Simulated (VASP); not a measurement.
# FeO (P1) in VASP: single point with PBE+U

Aim: the single point of FeO with PBE+U.

All numbers are computed with VASP 6.6.1; they aren't measurements. Logs are shortened: lines on timing, memory, paths and dates and some standing lists are left out, and cuts for length are marked.

## 1. The cell of the first run

The typed cell holds 4 atoms: a = 5.303 Å, b = 5.303 Å, c = 5.303 Å, α = 33.56°, β = 33.56°, γ = 33.56°.

## 2. Single point, PBE+U, collinear spin, antiferromagnetic start

INCAR reads:

```
SYSTEM = FeO
  PREC = Accurate
  ENCUT = 600
  EDIFF = 1E-6
  ISMEAR = -1
  SIGMA = 0.1
  LREAL = .FALSE.
  LASPH = .TRUE.
  NELM = 200
  ALGO = Normal
  ISIF = 2
  LWAVE = .FALSE.
  LCHARG = .FALSE.
  ISPIN = 2
  MAGMOM = 3.7 -3.7 0 0
  LORBIT = 11
  LMAXMIX = 4
  LDAU = .TRUE.
  LDAUTYPE = 2
  LDAUL = 2 -1
  LDAUU = 4.6 0
  LDAUJ = 0 0
  LDAUPRINT = 1
  GGA = PE
  NBANDS = 26
  GGA_COMPAT = .FALSE.
```

KPOINTS reads:

```
Automatic mesh
0
G
  3 3 3
  0 0 0
```

POSCAR reads:

```
FeO
1.0
    4.3300000000      2.1650000000      2.1650000000
    2.1650000000      4.3300000000      2.1650000000
    2.1650000000      2.1650000000      4.3300000000
Fe O
2 2
Direct
    0.0000000000      0.0000000000      0.0000000000
    0.5000000000      0.5000000000      0.5000000000
    0.2720000000      0.2775000000      0.2335000000
    0.7500000000      0.7500000000      0.7500000000
```

Potentials or basis: VASP PAW PBE potentials, release 64 (Fe, O).

Command:

```bash
cat potpaw_PBE.64/Fe/POTCAR potpaw_PBE.64/O/POTCAR > POTCAR
mpirun -np 1 vasp_std > vasp.out
```

OUTCAR:

```text
SYSTEM = FeO
   PREC = Accurate
   ENCUT = 600
   EDIFF = 1E-6
   ISMEAR = -1
   LREAL = .FALSE.
   LASPH = .TRUE.
   NELM = 200
   ISIF = 2
   ISPIN = 2
   LORBIT = 11
   GGA = PE

 ion  position               nearest neighbor table
   1  0.000  0.000  0.000-   3 2.04   3 2.05   3 2.14   4 2.17   4 2.17   4 2.17   2 3.06   2 3.06
                             2 3.06   2 3.06   2 3.06   2 3.06
   2  0.500  0.500  0.500-   4 2.17   4 2.17   4 2.17   3 2.21   3 2.29   3 2.30   1 3.06   1 3.06
                             1 3.06   1 3.06   1 3.06   1 3.06
   3  0.272  0.278  0.233-   1 2.04   1 2.05   1 2.14   2 2.21   2 2.29   2 2.30
   4  0.750  0.750  0.750-   2 2.17   2 2.17   2 2.17   1 2.17   1 2.17   1 2.17

  LATTYP: Found a trigonal (rhomboedric) cell.
 ALAT       =     5.3031452931
 COS(alpha) =     0.8333333333

  Lattice vectors:

 A1 = (   4.3300000000,   2.1650000000,   2.1650000000)
 A2 = (   2.1650000000,   4.3300000000,   2.1650000000)
 A3 = (   2.1650000000,   2.1650000000,   4.3300000000)

Analysis of symmetry for initial positions (statically):
=====================================================================
 Subroutine PRICEL returns:
 Original cell was already a primitive cell.

 Routine SETGRP: Setting up the symmetry group for a
 trigonal (rhombohedral) supercell.

 Subroutine GETGRP returns: Found  1 space group operations
 (whereof  1 operations were pure point group operations)
 out of a pool of 12 trial point group operations.

The static configuration has the point symmetry C_1 .

Analysis of symmetry for dynamics (positions and initial velocities):
=====================================================================
 Subroutine PRICEL returns:
 Original cell was already a primitive cell.

 Routine SETGRP: Setting up the symmetry group for a
 trigonal (rhombohedral) supercell.

 Subroutine GETGRP returns: Found  1 space group operations
 (whereof  1 operations were pure point group operations)
 out of a pool of 12 trial point group operations.

The dynamic configuration has the point symmetry C_1 .

Analysis of structural, dynamic, and magnetic symmetry:
=====================================================================
 Subroutine PRICEL returns:
 Original cell was already a primitive cell.

 Routine SETGRP: Setting up the symmetry group for a
 trigonal (rhombohedral) supercell.

 Subroutine GETGRP returns: Found  1 space group operations
 (whereof  1 operations were pure point group operations)
 out of a pool of 12 trial point group operations.

The overall configuration has the point symmetry C_1 .

 Subroutine INISYM returns: Found  1 space group operations
 (whereof  1 operations are pure point group operations),
 and found     1 'primitive' translations

----------------------------------------------------------------------------------------

                                     Primitive cell

  volume of cell :      40.5914

  direct lattice vectors                    reciprocal lattice vectors
     4.330000000  2.165000000  2.165000000     0.346420323 -0.115473441 -0.115473441
     2.165000000  4.330000000  2.165000000    -0.115473441  0.346420323 -0.115473441
     2.165000000  2.165000000  4.330000000    -0.115473441 -0.115473441  0.346420323

  length of vectors
     5.303145293  5.303145293  5.303145293     0.382982077  0.382982077  0.382982077

  position of ions in fractional coordinates (direct lattice)
     0.000000000  0.000000000  0.000000000
     0.500000000  0.500000000  0.500000000
     0.272000000  0.277500000  0.233500000
     0.750000000  0.750000000  0.750000000

  ion indices of the primitive-cell ions
[... 136 lines left out ...]
  o =  0.4733  v =  0.0000  0.0000  0.0000  0.0000  0.0000  0.0344  0.6445 -0.0154 -0.6833 -0.3410      0.0000  0.0000  0.0000  0.0000  0.0000  0.0000  0.0000  0.0000  0.0000  0.0000
  o =  0.9674  v =  0.0659  0.6386  0.0360  0.7659 -0.0001  0.0000  0.0000  0.0000  0.0000  0.0000      0.0000  0.0000  0.0000  0.0000  0.0000  0.0000  0.0000  0.0000  0.0000  0.0000
  o =  0.9683  v =  0.0131  0.7673  0.0064 -0.6412  0.0052  0.0000  0.0000  0.0000  0.0000  0.0000      0.0000  0.0000  0.0000  0.0000  0.0000  0.0000  0.0000  0.0000  0.0000  0.0000
  o =  0.9732  v =  0.9965 -0.0508 -0.0524 -0.0409  0.0029  0.0000  0.0000  0.0000  0.0000  0.0000      0.0000  0.0000  0.0000  0.0000  0.0000  0.0000  0.0000  0.0000  0.0000  0.0000
  o =  1.0167  v = -0.0500  0.0303 -0.9966  0.0258  0.0516  0.0000  0.0000  0.0000  0.0000  0.0000      0.0000  0.0000  0.0000  0.0000  0.0000  0.0000  0.0000  0.0000  0.0000  0.0000
  o =  1.0244  v =  0.0004  0.0053 -0.0516 -0.0022 -0.9986  0.0000  0.0000  0.0000  0.0000  0.0000      0.0000  0.0000  0.0000  0.0000  0.0000  0.0000  0.0000  0.0000  0.0000  0.0000

atom =   2  type =  1  l = 2

 onsite density matrix

spin component  1

  0.8121  0.2283  0.0279  0.2379 -0.0023
  0.2283  0.0941  0.0067  0.0684  0.0053
  0.0279  0.0067  0.1223  0.0069 -0.0004
  0.2379  0.0684  0.0069  0.1000 -0.0065
 -0.0023  0.0053 -0.0004 -0.0065  0.0903

spin component  2

  0.9651 -0.0009 -0.0019 -0.0011  0.0001
 -0.0009  0.9688  0.0008  0.0002 -0.0004
 -0.0019  0.0008  1.0088  0.0008 -0.0002
 -0.0011  0.0002  0.0008  0.9688  0.0004
  0.0001 -0.0004 -0.0002  0.0004  1.0037

 occupancies and eigenvectors

  o =  0.0269  v = -0.3767  0.7903  0.0199  0.4820 -0.0295  0.0000  0.0000  0.0000  0.0000  0.0000      0.0000  0.0000  0.0000  0.0000  0.0000  0.0000  0.0000  0.0000  0.0000  0.0000
  o =  0.0275  v = -0.0922 -0.5426  0.0058  0.8251  0.1278  0.0000  0.0000  0.0000  0.0000  0.0000      0.0000  0.0000  0.0000  0.0000  0.0000  0.0000  0.0000  0.0000  0.0000  0.0000
  o =  0.0914  v =  0.0032  0.0941  0.0088 -0.0914  0.9913  0.0000  0.0000  0.0000  0.0000  0.0000      0.0000  0.0000  0.0000  0.0000  0.0000  0.0000  0.0000  0.0000  0.0000  0.0000
  o =  0.1213  v =  0.0246  0.0229 -0.9991  0.0235  0.0087  0.0000  0.0000  0.0000  0.0000  0.0000      0.0000  0.0000  0.0000  0.0000  0.0000  0.0000  0.0000  0.0000  0.0000  0.0000
  o =  0.9517  v = -0.9214 -0.2678 -0.0354 -0.2792  0.0029  0.0000  0.0000  0.0000  0.0000  0.0000      0.0000  0.0000  0.0000  0.0000  0.0000  0.0000  0.0000  0.0000  0.0000  0.0000
  o =  0.9646  v =  0.0000  0.0000  0.0000  0.0000  0.0000  0.9558  0.1846  0.0335  0.2265 -0.0027      0.0000  0.0000  0.0000  0.0000  0.0000  0.0000  0.0000  0.0000  0.0000  0.0000
  o =  0.9686  v =  0.0000  0.0000  0.0000  0.0000  0.0000  0.0135  0.7467 -0.0023 -0.6649  0.0151      0.0000  0.0000  0.0000  0.0000  0.0000  0.0000  0.0000  0.0000  0.0000  0.0000
  o =  0.9694  v =  0.0000  0.0000  0.0000  0.0000  0.0000  0.2905 -0.6386  0.0410 -0.7114  0.0004      0.0000  0.0000  0.0000  0.0000  0.0000  0.0000  0.0000  0.0000  0.0000  0.0000
  o =  1.0037  v =  0.0000  0.0000  0.0000  0.0000  0.0000 -0.0007  0.0098 -0.0344 -0.0116 -0.9993      0.0000  0.0000  0.0000  0.0000  0.0000  0.0000  0.0000  0.0000  0.0000  0.0000
  o =  1.0090  v =  0.0000  0.0000  0.0000  0.0000  0.0000  0.0440 -0.0221 -0.9980 -0.0197  0.0344      0.0000  0.0000  0.0000  0.0000  0.0000  0.0000  0.0000  0.0000  0.0000  0.0000

 number of electron      28.0000001 magnetization       0.0229089

 Free energy of the ion-electron system (eV)
  ---------------------------------------------------
  ext. energy  EPLUGINS =         0.00000000
  ---------------------------------------------------
  free energy    TOTEN  =       -26.08558370 eV

  energy without entropy =      -26.04747628  energy(sigma->0) =      -26.06652999

 E-fermi :   6.4945     XC(G=0): -12.0151

 val. band max:        6.4019376134   @ k =   0.0000   0.0000   0.0000
 cond. band min:       6.5762749999   @ k =   0.0000   0.0000   0.0000
 fundamental gap:      0.1743373865
 Fermi energy:         6.4944869647

 spin component 1

 k-point     1 :       0.0000    0.0000    0.0000
  band No.  band energies     occupation
      1     -14.1920      1.00000
      2     -12.9938      1.00000
      3      -2.6053      1.00000
      4      -1.3477      1.00000
      5      -1.2396      1.00000
      6       0.8061      1.00000
[... 395 lines left out ...]
     25      20.0429      0.00000
     26      21.0193      0.00000
 Fermi energy:         6.4944869647

 spin component 2

 k-point     1 :       0.0000    0.0000    0.0000
  band No.  band energies     occupation
      1     -14.1516      1.00000
      2     -12.9542      1.00000
      3      -2.3505      1.00000
      4      -1.2895      1.00000
      5      -1.1054      1.00000
      6      -0.0033      1.00000
[... 395 lines left out ...]
     25      19.1518      0.00000
     26      21.0063      0.00000

------------------------ aborting loop because EDIFF is reached ----------------------------------------

  FORCE on cell =-STRESS in cart. coord.  units (eV):
  Direction    XX          YY          ZZ          XY          YZ          ZX
  --------------------------------------------------------------------------------------
  -------------------------------------------------------------------------------------
  Total        1.6646038      1.7610796     -0.1264134      0.0953938     -0.2958736     -0.2768349
  in kB       65.7033899     69.5113744     -4.9896480      3.7652766    -11.6783953    -10.9269173
  external PRESSURE =      43.4083721 kB  Pullay stress =       0.0000000 kB

 VOLUME and BASIS-vectors are now :
 -----------------------------------------------------------------------------
  energy-cutoff  :      600.00
  volume of cell :       40.59
      direct lattice vectors                 reciprocal lattice vectors
     4.330000000  2.165000000  2.165000000     0.346420323 -0.115473441 -0.115473441
     2.165000000  4.330000000  2.165000000    -0.115473441  0.346420323 -0.115473441
     2.165000000  2.165000000  4.330000000    -0.115473441 -0.115473441  0.346420323

 POSITION                                       TOTAL-FORCE (eV/Angst)
 -----------------------------------------------------------------------------------
      0.00000      0.00000      0.00000         0.488982      0.558717      0.135310
      4.33000      4.33000      4.33000         0.226402      0.236723      0.041143
      2.28407      2.29598      2.20072        -1.014878     -1.099676     -0.865564
      6.49500      6.49500      6.49500         0.299495      0.304236      0.689110
 -----------------------------------------------------------------------------------
    total drift:                               -0.000866     -0.000615     -0.000469

  FREE ENERGIE OF THE ION-ELECTRON SYSTEM (eV)
  ---------------------------------------------------
  free  energy   TOTEN  =       -26.0855836966 eV

  energy  without entropy=      -26.0474762764  energy(sigma->0) =      -26.06652999

 total charge

# of ion       s       p       d       tot
------------------------------------------
    1        0.312   0.396   6.136   6.844
    2        0.282   0.325   6.113   6.720
    3        1.554   3.462   0.000   5.016
    4        1.554   3.455   0.000   5.009
--------------------------------------------------
tot          3.702   7.638  12.248  23.589

 magnetization (x)

# of ion       s       p       d       tot
------------------------------------------
    1        0.010   0.013   3.733   3.756
    2       -0.018  -0.012  -3.691  -3.721
    3        0.001   0.036   0.000   0.037
    4       -0.001   0.009   0.000   0.008
--------------------------------------------------
tot         -0.008   0.046   0.042   0.080
```

Run time: 8.6 min. Hardware: 1 thread of Intel Xeon 8481C, shared host; peak memory 0.33 GiB.

Results:

- Free energy: -26.0856 eV
- Pressure: 4.3 GPa
- Largest force: 1.729 eV/Å
- Band gap on the k mesh: zero (filled and empty bands overlap)
- Net moment: 0.02 μB per cell
- Site moments: Fe +3.76, -3.72; O +0.04, +0.01 μB
- Valence electrons inside the program's atomic spheres: Fe 6.84, 6.72; O 5.02, 5.01

Forces on the atoms (eV/Å):
```
Fe   0.489  0.559  0.135
Fe   0.226  0.237  0.041
O   -1.015 -1.100 -0.866
O    0.299  0.304  0.689
```

Levels at points of the mesh, in eV from the Fermi level:
Spin up:
| k point | band 10 | band 11 | band 12 | band 13 | band 14 | band 15 | band 16 | band 17 | band 18 | band 19 |
| --- | --- | --- | --- | --- | --- | --- | --- | --- | --- | --- |
| (0.00, 0.00, 0.00) | -3.82 | -3.76 | -3.10 | -2.68 | -2.45 | 0.08 | 1.37 | 1.45 | 2.14 | 3.05 |
Spin down:
```tsv
k point	band 11	band 12	band 13	band 14	band 15	band 16	band 17	band 18
(0.00, 0.00, 0.00)	-3.75	-3.44	-3.39	-0.46	-0.35	-0.09	2.14	3.14
```

Eigenvalues of the final occupation matrices:
```tsv
site	spin	trace	eigenvalues
site 1 d	1	4.95	0.97 0.97 0.97 1.02 1.02
site 1 d	2	1.21	0.04 0.11 0.12 0.47 0.47
site 2 d	1	1.22	0.03 0.03 0.09 0.12 0.95
site 2 d	2	4.92	0.96 0.97 0.97 1.00 1.01
```

Caveat: the k points lie up to 0.80 Å⁻¹ apart, too coarse for converged energies and pressures of a metal; forces of over 1 eV/Å act on the atoms, so gaps and moduli don't describe the material at rest. The state reached can hang on the start; a lower one may exist.

The gap in the log of VASP goes by the Fermi energy; the results here count the filled bands.